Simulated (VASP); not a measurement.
# PbS (Fm-3m) in VASP: single point with HSE06

Aim: the single point of PbS with HSE06.

All numbers are computed with VASP 6.6.1; they aren't measurements. Logs are shortened: lines on timing, memory, paths and dates and some standing lists are left out, and cuts for length are marked.

**1. The cell of the first run**

Symmetry: Fm-3m, No. 225, cubic system. The conventional cell has a = 5.974 Å, b = 5.974 Å, c = 5.974 Å, α = 90.00°, β = 90.00°, γ = 90.00°. Within 3.9 Å of Pb (site symmetry m-3m) lie 6 S at 2.99 Å. Within 3.9 Å of S (site symmetry m-3m) lie 6 Pb at 2.99 Å.

**2. Single point, HSE06**

Input file POSCAR:

```
PbS
1.0
    0.0000000000      2.9872326762      2.9872326762
    2.9872326762      0.0000000000      2.9872326762
    2.9872326762      2.9872326762      0.0000000000
Pb S
1 1
Direct
    0.0000000000      0.0000000000      0.0000000000
    0.5000000000      0.5000000000      0.5000000000
```

Input file INCAR.step1:

```
PREC = Accurate ; ENCUT = 520
EDIFF = 1E-5 ; ISMEAR = 0
SIGMA = 0.01 ; LREAL = False
LASPH = True ; NELM = 100
ALGO = Normal ; ISIF = 2
LWAVE = True ; GGA = PE
NBANDS = 17
```

Input file INCAR.step2:

```
PREC = Accurate ; ENCUT = 520
EDIFF = 1E-6 ; ISMEAR = 0
SIGMA = 0.01 ; LREAL = False
LASPH = True ; NELM = 100
ALGO = Normal ; ISIF = 2
LWAVE = False ; LCHARG = True
GGA = PE ; LHFCALC = True
HFSCREEN = 0.2079 ; PRECFOCK = Normal
LELF = True ; LVHAR = True
ISTART = 1 ; NBANDS = 17
```

Input file KPOINTS:

```
regular mesh
0
Gamma
  6 6 6
```

Potentials or basis: VASP PAW PBE potentials, release 64 (Pb_d, S).

Started as:

```bash
cat potpaw_PBE.64/Pb_d/POTCAR potpaw_PBE.64/S/POTCAR > POTCAR
cp INCAR.step1 INCAR
mpirun -np 1 vasp_std > vasp.out
cp INCAR.step2 INCAR
mpirun -np 1 vasp_std > vasp.out
```

OUTCAR:

```text
PREC = Accurate
   ENCUT = 520
   EDIFF = 1E-6
   ISMEAR = 0
   LREAL = False
   LASPH = True
   NELM = 100
   ISIF = 2
   GGA = PE
   LHFCALC = True
   HFSCREEN = 0.2079
   PRECFOCK = Normal
   ISTART = 1

 ion  position               nearest neighbor table
   1  0.000  0.000  0.000-   2 2.99   2 2.99   2 2.99   2 2.99   2 2.99   2 2.99
   2  0.500  0.500  0.500-   1 2.99   1 2.99   1 2.99   1 2.99   1 2.99   1 2.99

  LATTYP: Found a face centered cubic cell.
 ALAT       =     5.9744653524

  Lattice vectors:

 A1 = (   0.0000000000,   2.9872326762,   2.9872326762)
 A2 = (   2.9872326762,   0.0000000000,   2.9872326762)
 A3 = (   2.9872326762,   2.9872326762,   0.0000000000)

Analysis of symmetry for initial positions (statically):
=====================================================================
 Subroutine PRICEL returns:
 Original cell was already a primitive cell.

 Routine SETGRP: Setting up the symmetry group for a
 face centered cubic supercell.

 Subroutine GETGRP returns: Found 48 space group operations
 (whereof 48 operations were pure point group operations)
 out of a pool of 48 trial point group operations.

The static configuration has the point symmetry O_h .

Analysis of symmetry for dynamics (positions and initial velocities):
=====================================================================
 Subroutine PRICEL returns:
 Original cell was already a primitive cell.

 Routine SETGRP: Setting up the symmetry group for a
 face centered cubic supercell.

 Subroutine GETGRP returns: Found 48 space group operations
 (whereof 48 operations were pure point group operations)
 out of a pool of 48 trial point group operations.

The dynamic configuration has the point symmetry O_h .

 Subroutine INISYM returns: Found 48 space group operations
 (whereof 48 operations are pure point group operations),
 and found     1 'primitive' translations

----------------------------------------------------------------------------------------

                                     Primitive cell

  volume of cell :      53.3135

  direct lattice vectors                    reciprocal lattice vectors
     0.000000000  2.987232676  2.987232676    -0.167378994  0.167378994  0.167378994
     2.987232676  0.000000000  2.987232676     0.167378994 -0.167378994  0.167378994
     2.987232676  2.987232676  0.000000000     0.167378994  0.167378994 -0.167378994

  length of vectors
     4.224584965  4.224584965  4.224584965     0.289908922  0.289908922  0.289908922

  position of ions in fractional coordinates (direct lattice)
     0.000000000  0.000000000  0.000000000
     0.500000000  0.500000000  0.500000000

  ion indices of the primitive-cell ions
   primitive index   ion index
                 1           1
                 2           2

----------------------------------------------------------------------------------------

 KPOINTS: regular mesh

Automatic generation of k-mesh.
 Grid dimensions read from file:
 generate k-points for:    6    6    6

 Generating k-lattice:

  Cartesian coordinates                     Fractional coordinates (reciprocal lattice)
    -0.027896499  0.027896499  0.027896499     0.166666667  0.000000000  0.000000000
     0.027896499 -0.027896499  0.027896499     0.000000000  0.166666667  0.000000000
     0.027896499  0.027896499 -0.027896499     0.000000000  0.000000000  0.166666667

  Length of vectors
     0.048318154  0.048318154  0.048318154

  Shift w.r.t. Gamma in fractional coordinates (k-lattice)
     0.000000000  0.000000000  0.000000000

 Subroutine IBZKPT returns following result:
 ===========================================

 Found     16 irreducible k-points:

 Following reciprocal coordinates:
            Coordinates               Weight
  0.000000  0.000000  0.000000      1.000000
  0.166667  0.000000  0.000000      8.000000
  0.333333  0.000000  0.000000      8.000000
  0.500000  0.000000  0.000000      4.000000
  0.166667  0.166667  0.000000      6.000000
  0.333333  0.166667  0.000000     24.000000
[... 8 lines left out ...]
 -0.333333  0.333333  0.166667     24.000000
 -0.333333  0.500000  0.166667     12.000000
   k-points           NKPTS =     16   k-points in BZ     NKDIM =    216   number of bands    NBANDS=     17
   number of dos      NEDOS =    301   number of ions     NIONS =      2
   total plane-waves  NPLWV =  32768
   dimension x,y,z NGX =    32 NGY =   32 NGZ =   32
   dimension x,y,z NGXF=    64 NGYF=   64 NGZF=   64
   ions per type =               1   1
   NGX,Y,Z   is equivalent  to a cutoff of  12.59, 12.59, 12.59 a.u.
   NGXF,Y,Z  is equivalent  to a cutoff of  25.19, 25.19, 25.19 a.u.
 SYSTEM =  unknown system
   PREC   = accura    normal or accurate (medium, high low for compatibility)
   ISTART =      1    job   : 0-new  1-cont  2-samecut
   ICHARG =      0    charge: 1-file 2-atom 10-const
   ISPIN  =      1    spin polarized calculation?
   LNONCOLLINEAR =      F non collinear calculations
   LSORBIT =      F    spin-orbit coupling
   LASPH  =      T    aspherical Exc in radial PAW
   ENCUT  =  520.0 eV  38.22 Ry    6.18 a.u.   7.85  7.85  7.85*2*pi/ulx,y,z
   NELM   =    100;   NELMIN=  2; NELMDL=  0     # of ELM steps
   EDIFF  = 0.1E-05   stopping-criterion for ELM
   LREAL  =      F    real-space projection
   EDIFFG = 0.1E-04   stopping-criterion for IOM
   NSW    =      0    number of steps for IOM
   IBRION =     -1    ionic relax: 0-MD 1-quasi-New 2-CG
   NFREE  =      0    steps in history (QN), initial steepest desc. (CG)
   ISIF   =      2    stress and relaxation
   ISYM   =      3    0-nonsym 1-usesym 2-fastsym
   POTIM  = 0.5000    time-step for ionic-motion
   TEBEG  =    0.0;   TEEND  =   0.0 temperature during run
   PSTRESS=    0.0 pullay stress
   NELECT =      20.0000    total number of electrons
   NUPDOWN=      -1.0000    fix difference up-down
   EMIN   =  10.00;   EMAX   =-10.00  energy-range for DOS
   EFERMI =   0.00;   METHOD = LEGACY
   ISMEAR =     0;   SIGMA  =   0.01  broadening in eV -4-tet -1-fermi 0-gaus
   EFERMI_NEDOS =   21; number of points for ismear=-14 and -15
   IALGO  =     38    algorithm
   IMIX   =      1    mixing-type and parameters
     AMIX     =   0.40;   BMIX     =  1.00
     AMIX_MAG =   1.60;   BMIX_MAG =  1.00
  volume/ion in A,a.u.               =      26.66       179.89
  Fermi-wavevector in a.u.,A,eV,Ry     =   1.180699  2.231197 18.967196  1.394050
  Thomas-Fermi vector in A             =   2.316986
   LORBIT       =      0    0 simple, 1 ext, 2 COOP (PROOUT), +10 PAW based schemes
   GGA     = PE    functional components
   LHFCALC =     T    Hartree Fock is set to
   PRECFOCK=normal    Normal, Fast or Accurate (Low or Medium for compatibility)
   ENCUT4O =  -1.0   cutoff for four orbital integrals eV
   NKREDX  =     1    reduce k-point grid by
   NKREDY  =     1    reduce k-point grid by
   NKREDZ  =     1    reduce k-point grid by
   AEXX    =    0.2500 exact exchange contribution
   HFSCREEN=    0.2079 screening length (either q_TF or 0.3 A-1)
   HFSCREENC=   0.2079 screening length for correlation (either q_TF or 0.3 A-1)
   ENCUTFOCK=  -1.0 apply spherical cutoff to Coloumb kernel
   IVDW    =     0    specifies the selected vdW correction
   LEPSILON=     F    determine dielectric tensor
   LRPA    =     F    only Hartree local field effects (RPA)
 non-spin polarized calculation
 Gauss-broadening in eV      SIGMA  =   0.01
  energy-cutoff  :      520.00
  volume of cell :       53.31
 maximum number of plane-waves:      1459
  NGX = 24; NGY = 24; NGZ = 24

 number of electron      20.0000001 magnetization

 Free energy of the ion-electron system (eV)
  ---------------------------------------------------
  ext. energy  EPLUGINS =         0.00000000
  ---------------------------------------------------
  free energy    TOTEN  =       -10.40767310 eV

  energy without entropy =      -10.40767310  energy(sigma->0) =      -10.40767310

 E-fermi :   5.3213     XC(G=0):  -7.9649

 val. band max:        5.2301557794   @ k =   0.5000   0.0000   0.0000
 cond. band min:       6.1127743386   @ k =   0.5000   0.0000   0.0000
 fundamental gap:      0.8826185592
 Fermi energy:         5.3213113337

 k-point     1 :       0.0000    0.0000    0.0000
  band No.  band energies     occupation
      1     -13.3026      2.00000
      2     -13.3026      2.00000
      3     -13.3026      2.00000
      4     -13.2974      2.00000
      5     -13.2974      2.00000
      6      -9.6865      2.00000
[... 9 lines left out ...]
     16      12.7316      0.00000
     17      14.6571      0.00000

 k-point     2 :       0.1667    0.0000    0.0000
  band No.  band energies     occupation
      1     -13.3067      2.00000
      2     -13.3067      2.00000
      3     -13.3017      2.00000
      4     -13.2911      2.00000
      5     -13.2911      2.00000
      6      -9.4444      2.00000
[... 9 lines left out ...]
     16      13.3718      0.00000
     17      16.5477      0.00000

 k-point     3 :       0.3333    0.0000    0.0000
  band No.  band energies     occupation
      1     -13.3227      2.00000
      2     -13.3227      2.00000
      3     -13.3005      2.00000
      4     -13.2707      2.00000
      5     -13.2707      2.00000
      6      -8.8394      2.00000
[... 9 lines left out ...]
     16      14.8650      0.00000
     17      18.4033      0.00000

 k-point     4 :       0.5000    0.0000    0.0000
  band No.  band energies     occupation
      1     -13.3307      2.00000
      2     -13.3307      2.00000
      3     -13.3002      2.00000
      4     -13.2603      2.00000
      5     -13.2603      2.00000
      6      -8.4272      2.00000
[... 9 lines left out ...]
     16      16.3802      0.00000
     17      16.7078      0.00000

 k-point     5 :       0.1667    0.1667    0.0000
  band No.  band energies     occupation
      1     -13.3221      2.00000
      2     -13.3084      2.00000
      3     -13.2915      2.00000
      4     -13.2894      2.00000
      5     -13.2894      2.00000
      6      -9.3574      2.00000
[... 9 lines left out ...]
     16      14.6244      0.00000
     17      15.5910      0.00000

 k-point     6 :       0.3333    0.1667    0.0000
  band No.  band energies     occupation
      1     -13.3484      2.00000
      2     -13.3071      2.00000
      3     -13.3011      2.00000
      4     -13.2774      2.00000
      5     -13.2676      2.00000
      6      -8.8570      2.00000
[... 9 lines left out ...]
     16      15.8016      0.00000
     17      17.6281      0.00000

 k-point     7 :       0.5000    0.1667    0.0000
  band No.  band energies     occupation
      1     -13.3574      2.00000
      2     -13.3155      2.00000
      3     -13.2968      2.00000
      4     -13.2716      2.00000
      5     -13.2582      2.00000
      6      -8.3273      2.00000
[... 9 lines left out ...]
     16      16.6579      0.00000
     17      17.0752      0.00000

 k-point     8 :      -0.3333    0.1667    0.0000
  band No.  band energies     occupation
      1     -13.3418      2.00000
      2     -13.3212      2.00000
      3     -13.2936      2.00000
      4     -13.2706      2.00000
      5     -13.2695      2.00000
      6      -8.4715      2.00000
[... 9 lines left out ...]
     16      16.1806      0.00000
     17      17.4022      0.00000
[... 43 lines left out ...]
      1     -13.4195      2.00000
      2     -13.3149      2.00000
      3     -13.2863      2.00000
      4     -13.2579      2.00000
      5     -13.2523      2.00000
      6      -8.1039      2.00000
[... 9 lines left out ...]
     16      17.5812      0.00000
     17      18.0749      0.00000

 k-point    12 :      -0.3333    0.3333    0.0000
  band No.  band energies     occupation
      1     -13.3889      2.00000
      2     -13.3036      2.00000
      3     -13.2937      2.00000
      4     -13.2724      2.00000
      5     -13.2599      2.00000
      6      -8.0736      2.00000
[... 9 lines left out ...]
     16      16.3135      0.00000
     17      18.1079      0.00000

 k-point    13 :       0.5000    0.5000    0.0000
  band No.  band energies     occupation
      1     -13.4516      2.00000
      2     -13.3257      2.00000
      3     -13.2739      2.00000
      4     -13.2471      2.00000
      5     -13.2471      2.00000
      6      -7.9776      2.00000
[... 9 lines left out ...]
     16      18.5455      0.00000
     17      18.6252      0.00000

 k-point    14 :       0.5000    0.3333    0.1667
  band No.  band energies     occupation
      1     -13.3773      2.00000
      2     -13.3035      2.00000
      3     -13.3027      2.00000
      4     -13.2675      2.00000
      5     -13.2622      2.00000
      6      -8.3666      2.00000
[... 9 lines left out ...]
     16      16.8156      0.00000
     17      17.1153      0.00000

 k-point    15 :      -0.3333    0.3333    0.1667
  band No.  band energies     occupation
      1     -13.3876      2.00000
      2     -13.3074      2.00000
      3     -13.2869      2.00000
      4     -13.2826      2.00000
      5     -13.2539      2.00000
      6      -8.0732      2.00000
[... 9 lines left out ...]
     16      17.6781      0.00000
     17      17.9703      0.00000

 k-point    16 :      -0.3333    0.5000    0.1667
  band No.  band energies     occupation
      1     -13.4206      2.00000
      2     -13.3070      2.00000
      3     -13.2913      2.00000
      4     -13.2677      2.00000
      5     -13.2471      2.00000
      6      -7.9538      2.00000
[... 9 lines left out ...]
     16      18.0634      0.00000
     17      18.6221      0.00000

------------------------ aborting loop because EDIFF is reached ----------------------------------------

  FORCE on cell =-STRESS in cart. coord.  units (eV):
  Direction    XX          YY          ZZ          XY          YZ          ZX
  --------------------------------------------------------------------------------------
  -------------------------------------------------------------------------------------
  Total       -0.0967091     -0.0967091     -0.0967091      0.0000000     -0.0000000     -0.0000000
  in kB       -2.9063031     -2.9063031     -2.9063031      0.0000000     -0.0000000     -0.0000000
  external PRESSURE =      -2.9063031 kB  Pullay stress =       0.0000000 kB

 VOLUME and BASIS-vectors are now :
 -----------------------------------------------------------------------------
  energy-cutoff  :      520.00
  volume of cell :       53.31
      direct lattice vectors                 reciprocal lattice vectors
     0.000000000  2.987232676  2.987232676    -0.167378994  0.167378994  0.167378994
     2.987232676  0.000000000  2.987232676     0.167378994 -0.167378994  0.167378994
     2.987232676  2.987232676  0.000000000     0.167378994  0.167378994 -0.167378994

 POSITION                                       TOTAL-FORCE (eV/Angst)
 -----------------------------------------------------------------------------------
      0.00000      0.00000      0.00000         0.000000      0.000000      0.000000
      2.98723      2.98723      2.98723        -0.000000     -0.000000     -0.000000
 -----------------------------------------------------------------------------------
    total drift:                                0.000001     -0.000000      0.000000

  FREE ENERGIE OF THE ION-ELECTRON SYSTEM (eV)
  ---------------------------------------------------
  free  energy   TOTEN  =       -10.4076731046 eV

  energy  without entropy=      -10.4076731046  energy(sigma->0) =      -10.40767310
```

It took 60 min on 1 thread of Intel Xeon Platinum 8375C at 2.90GHz (Ice Lake), shared host; peak memory 0.3 GiB.

Results:

* Free energy: -10.4077 eV
* Pressure: -0.3 GPa
* Band gap on the k mesh: 0.88 eV

Caveat: the PAW data sets were made with another functional, which shifts forces and pressure a little; spin-orbit coupling is left out, which moves the levels of the heavy elements. A k mesh can miss the band edges.
